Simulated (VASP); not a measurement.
# BN (F-43m) in VASP: single point with PBE

Aim: the single point of BN with PBE.

Everything below comes from runs of VASP 6.6.1. Logs are shortened: lines on timing, memory, paths and dates and some standing lists are left out, and cuts for length are marked.

### 1 The cell of the first run

Symmetry: F-43m, No. 216, cubic system. Conventional cell: a = 3.626 Å, b = 3.626 Å, c = 3.626 Å, α = 90.00°, β = 90.00°, γ = 90.00°. B (site symmetry -43m) has 4 N at 1.57 Å within 2.1 Å. N (site symmetry -43m) has 4 B at 1.57 Å within 2.1 Å.

### 2 Single point, PBE

POSCAR

```
BN
1.0
    0.0000000000      1.8130010000      1.8130010000
    1.8130010000      0.0000000000      1.8130010000
    1.8130010000      1.8130010000      0.0000000000
B N
1 1
Direct
    0.0000000000      0.0000000000      0.0000000000
    0.7500000000      0.7500000000      0.7500000000
```

INCAR.step1

```
ALGO = Normal
EDIFF = 1E-6
ENCUT = 520
GGA = PE
GGA_COMPAT = F
ISIF = 2
ISMEAR = 0
LASPH = T
LCHARG = T
LORBIT = 11
LREAL = F
LWAVE = F
NBANDS = 11
NEDOS = 2001
NELM = 120
PREC = Accurate
SIGMA = 0.05
```

KPOINTS.step1

```
k-points
0
Gamma
  14 14 14
```

INCAR.step2

```
ALGO = Normal
EDIFF = 1E-6
ENCUT = 520
GGA = PE
GGA_COMPAT = F
ICHARG = 11
ISIF = 2
ISMEAR = -5
LASPH = T
LCHARG = F
LORBIT = 11
LREAL = F
LWAVE = F
NEDOS = 2001
NELM = 120
PREC = Accurate
SIGMA = 0.05
```

KPOINTS.step2

```
k-points
0
Gamma
  21 21 21
```

Potentials or basis: VASP PAW PBE potentials, release 64 (B, N).

On the command line:

```console
$ cat potpaw_PBE.64/B/POTCAR potpaw_PBE.64/N/POTCAR > POTCAR
$ cp INCAR.step1 INCAR
$ cp KPOINTS.step1 KPOINTS
$ mpirun -np 1 vasp_std > vasp.out
$ cp INCAR.step2 INCAR
$ cp KPOINTS.step2 KPOINTS
$ mpirun -np 1 vasp_std > vasp.out
```

OUTCAR:

```text
EDIFF = 1E-6
   ENCUT = 520
   GGA = PE
   ICHARG = 11
   ISIF = 2
   ISMEAR = -5
   LASPH = T
   LORBIT = 11
   LREAL = F
   NELM = 120
   PREC = Accurate

 ion  position               nearest neighbor table
   1  0.000  0.000  0.000-   2 1.57   2 1.57   2 1.57   2 1.57
   2  0.750  0.750  0.750-   1 1.57   1 1.57   1 1.57   1 1.57

  LATTYP: Found a face centered cubic cell.
 ALAT       =     3.6260020000

  Lattice vectors:

 A1 = (   0.0000000000,   1.8130010000,   1.8130010000)
 A2 = (   1.8130010000,   0.0000000000,   1.8130010000)
 A3 = (   1.8130010000,   1.8130010000,   0.0000000000)

Analysis of symmetry for initial positions (statically):
=====================================================================
 Subroutine PRICEL returns:
 Original cell was already a primitive cell.

 Routine SETGRP: Setting up the symmetry group for a
 face centered cubic supercell.

 Subroutine GETGRP returns: Found 24 space group operations
 (whereof 24 operations were pure point group operations)
 out of a pool of 48 trial point group operations.

The static configuration has the point symmetry T_d .

Analysis of symmetry for dynamics (positions and initial velocities):
=====================================================================
 Subroutine PRICEL returns:
 Original cell was already a primitive cell.

 Routine SETGRP: Setting up the symmetry group for a
 face centered cubic supercell.

 Subroutine GETGRP returns: Found 24 space group operations
 (whereof 24 operations were pure point group operations)
 out of a pool of 48 trial point group operations.

The dynamic configuration has the point symmetry T_d .

 Subroutine INISYM returns: Found 24 space group operations
 (whereof 24 operations are pure point group operations),
 and found     1 'primitive' translations

----------------------------------------------------------------------------------------

                                     Primitive cell

  volume of cell :      11.9186

  direct lattice vectors                    reciprocal lattice vectors
     0.000000000  1.813001000  1.813001000    -0.275785838  0.275785838  0.275785838
     1.813001000  0.000000000  1.813001000     0.275785838 -0.275785838  0.275785838
     1.813001000  1.813001000  0.000000000     0.275785838  0.275785838 -0.275785838

  length of vectors
     2.563970603  2.563970603  2.563970603     0.477675083  0.477675083  0.477675083

  position of ions in fractional coordinates (direct lattice)
     0.000000000  0.000000000  0.000000000
     0.750000000  0.750000000  0.750000000

  ion indices of the primitive-cell ions
   primitive index   ion index
                 1           1
                 2           2

----------------------------------------------------------------------------------------

 KPOINTS: k-points

Automatic generation of k-mesh.
 Grid dimensions read from file:
 generate k-points for:   21   21   21

 Generating k-lattice:

  Cartesian coordinates                     Fractional coordinates (reciprocal lattice)
    -0.013132659  0.013132659  0.013132659     0.047619048  0.000000000  0.000000000
     0.013132659 -0.013132659  0.013132659     0.000000000  0.047619048  0.000000000
     0.013132659  0.013132659 -0.013132659     0.000000000  0.000000000  0.047619048

  Length of vectors
     0.022746433  0.022746433  0.022746433

  Shift w.r.t. Gamma in fractional coordinates (k-lattice)
     0.000000000  0.000000000  0.000000000

 TETIRR: Found   1276 inequivalent tetrahedra from    55566

 Subroutine IBZKPT returns following result:
 ===========================================

 Found    286 irreducible k-points:

 Following reciprocal coordinates:
            Coordinates               Weight
  0.000000  0.000000  0.000000      1.000000
  0.047619  0.000000  0.000000      8.000000
  0.095238  0.000000  0.000000      8.000000
  0.142857  0.000000  0.000000      8.000000
  0.190476  0.000000  0.000000      8.000000
  0.238095  0.000000  0.000000      8.000000
[... 16 lines left out ...]
 -0.428571  0.047619  0.000000     24.000000
 -0.380952  0.047619  0.000000     24.000000
 [... further k-points ...]
   k-points           NKPTS =    286   k-points in BZ     NKDIM =    286   number of bands    NBANDS=      8
   number of dos      NEDOS =   2001   number of ions     NIONS =      2
   total plane-waves  NPLWV =   8000
   dimension x,y,z NGX =    20 NGY =   20 NGZ =   20
   dimension x,y,z NGXF=    40 NGYF=   40 NGZF=   40
   ions per type =               1   1
   NGX,Y,Z   is equivalent  to a cutoff of  12.97, 12.97, 12.97 a.u.
   NGXF,Y,Z  is equivalent  to a cutoff of  25.94, 25.94, 25.94 a.u.
 SYSTEM =  unknown system
   PREC   = accura    normal or accurate (medium, high low for compatibility)
   ISTART =      0    job   : 0-new  1-cont  2-samecut
   ICHARG =     11    charge: 1-file 2-atom 10-const
   ISPIN  =      1    spin polarized calculation?
   LNONCOLLINEAR =      F non collinear calculations
   LSORBIT =      F    spin-orbit coupling
   LASPH  =      T    aspherical Exc in radial PAW
   ENCUT  =  520.0 eV  38.22 Ry    6.18 a.u.   4.77  4.77  4.77*2*pi/ulx,y,z
   NELM   =    120;   NELMIN=  2; NELMDL=  0     # of ELM steps
   EDIFF  = 0.1E-05   stopping-criterion for ELM
   LREAL  =      F    real-space projection
   EDIFFG = 0.1E-04   stopping-criterion for IOM
   NSW    =      0    number of steps for IOM
   IBRION =     -1    ionic relax: 0-MD 1-quasi-New 2-CG
   NFREE  =      0    steps in history (QN), initial steepest desc. (CG)
   ISIF   =      2    stress and relaxation
   ISYM   =      2    0-nonsym 1-usesym 2-fastsym
   POTIM  = 0.5000    time-step for ionic-motion
   TEBEG  =    0.0;   TEEND  =   0.0 temperature during run
   PSTRESS=    0.0 pullay stress
   NELECT =       8.0000    total number of electrons
   NUPDOWN=      -1.0000    fix difference up-down
   EMIN   =  10.00;   EMAX   =-10.00  energy-range for DOS
   EFERMI =   0.00;   METHOD = LEGACY
   ISMEAR =    -5;   SIGMA  =   0.05  broadening in eV -4-tet -1-fermi 0-gaus
   EFERMI_NEDOS =   21; number of points for ismear=-14 and -15
   IALGO  =     38    algorithm
   IMIX   =      4    mixing-type and parameters
     AMIX     =   0.40;   BMIX     =  1.00
     AMIX_MAG =   1.60;   BMIX_MAG =  1.00
  volume/ion in A,a.u.               =       5.96        40.22
  Fermi-wavevector in a.u.,A,eV,Ry     =   1.433387  2.708709 27.954506  2.054598
  Thomas-Fermi vector in A             =   2.552911
   LORBIT       =     11    0 simple, 1 ext, 2 COOP (PROOUT), +10 PAW based schemes
   GGA     = PE    functional components
   LHFCALC =     F    Hartree Fock is set to
   AEXX    =    0.0000 exact exchange contribution
   IVDW    =     0    specifies the selected vdW correction
   LEPSILON=     F    determine dielectric tensor
   LRPA    =     F    only Hartree local field effects (RPA)
 non-spin polarized calculation
 Fermi weights with tetrahedron method with Bloechl corrections
  energy-cutoff  :      520.00
  volume of cell :       11.92
 maximum number of plane-waves:       332

 number of electron       7.9999999 magnetization

 Free energy of the ion-electron system (eV)
  ---------------------------------------------------
  ext. energy  EPLUGINS =         0.00000000
  ---------------------------------------------------
  free energy    TOTEN  =       -17.45102389 eV

  energy without entropy =      -17.45102389  energy(sigma->0) =      -17.45102389

 E-fermi :   7.2955     XC(G=0): -12.7771

 val. band max:        7.2910665874   @ k =   0.0000   0.0000   0.0000
 cond. band min:      11.7690271700   @ k =   0.4762   0.4762   0.0000
 fundamental gap:      4.4779605826
 Fermi energy:         7.2954935664

 k-point     1 :       0.0000    0.0000    0.0000
  band No.  band energies     occupation
      1     -12.8363      2.00000
      2       7.2911      2.00000
      3       7.2911      2.00000
      4       7.2911      2.00000
      5      16.0675      0.00000
      6      16.0675      0.00000
      7      16.0675      0.00000
      8      17.4925      0.00000

 k-point     2 :       0.0476    0.0000    0.0000
  band No.  band energies     occupation
      1     -12.7814      2.00000
      2       6.9771      2.00000
      3       7.2304      2.00000
      4       7.2304      2.00000
      5      16.1454      0.00000
      6      16.1600      0.00000
      7      16.1600      0.00000
      8      17.6836      0.00000

 k-point     3 :       0.0952    0.0000    0.0000
  band No.  band energies     occupation
      1     -12.6173      2.00000
      2       6.1345      2.00000
      3       7.0613      2.00000
      4       7.0613      2.00000
      5      16.3059      0.00000
      6      16.4153      0.00000
      7      16.4153      0.00000
      8      18.2265      0.00000
[... 210 lines left out ...]
 k-point    23 :      -0.4286    0.0476    0.0000
  band No.  band energies     occupation
      1      -8.8978      2.00000
      2      -2.8673      2.00000
      3       5.1301      2.00000
      4       5.4172      2.00000
      5      17.4374      0.00000
      6      17.9252      0.00000
      7      18.0190      0.00000
      8      22.4365      0.00000

 k-point    24 :      -0.3810    0.0476    0.0000
  band No.  band energies     occupation
      1      -9.4328      2.00000
      2      -2.0232      2.00000
      3       5.1719      2.00000
      4       5.5860      2.00000
      5      17.3811      0.00000
      6      17.9446      0.00000
      7      17.9988      0.00000
      8      22.2028      0.00000

 [... further k-points ...]

------------------------ aborting loop because EDIFF is reached ----------------------------------------

  FORCE on cell =-STRESS in cart. coord.  units (eV):
  Direction    XX          YY          ZZ          XY          YZ          ZX
  --------------------------------------------------------------------------------------
  -------------------------------------------------------------------------------------
  Total       -0.0125814     -0.0125814     -0.0125814      0.0000000      0.0000000     -0.0000000
  in kB       -1.6912839     -1.6912839     -1.6912839      0.0000000      0.0000000     -0.0000000
  external PRESSURE =      -1.6912839 kB  Pullay stress =       0.0000000 kB

 VOLUME and BASIS-vectors are now :
 -----------------------------------------------------------------------------
  energy-cutoff  :      520.00
  volume of cell :       11.92
      direct lattice vectors                 reciprocal lattice vectors
     0.000000000  1.813001000  1.813001000    -0.275785838  0.275785838  0.275785838
     1.813001000  0.000000000  1.813001000     0.275785838 -0.275785838  0.275785838
     1.813001000  1.813001000  0.000000000     0.275785838  0.275785838 -0.275785838

 POSITION                                       TOTAL-FORCE (eV/Angst)
 -----------------------------------------------------------------------------------
      0.00000      0.00000      0.00000        -0.000000      0.000000      0.000000
      2.71950      2.71950      2.71950         0.000000     -0.000000     -0.000000
 -----------------------------------------------------------------------------------
    total drift:                               -0.000000     -0.000000     -0.000000

  FREE ENERGIE OF THE ION-ELECTRON SYSTEM (eV)
  ---------------------------------------------------
  free  energy   TOTEN  =       -17.4510238861 eV

  energy  without entropy=      -17.4510238861  energy(sigma->0) =      -17.45102389

 total charge

# of ion       s       p       d       tot
------------------------------------------
    1        0.674   1.348   0.000   2.022
    2        1.213   2.755   0.000   3.967
--------------------------------------------------
tot          1.887   4.102   0.000   5.989
```

Wall time 20 s (1 thread of AMD EPYC 7R13 (Zen 3), shared host); peak memory 0.11 GiB.

What came out:

```
Valence electrons inside the program's atomic spheres : B 2.02; N 3.97
```

Levels at points of the mesh, in eV from the valence-band top:
```csv
k point,band 2,band 3,band 4,band 5,band 6,band 7
"(0.00, 0.00, 0.00)",0.00,0.00,0.00,8.78,8.78,8.78
```
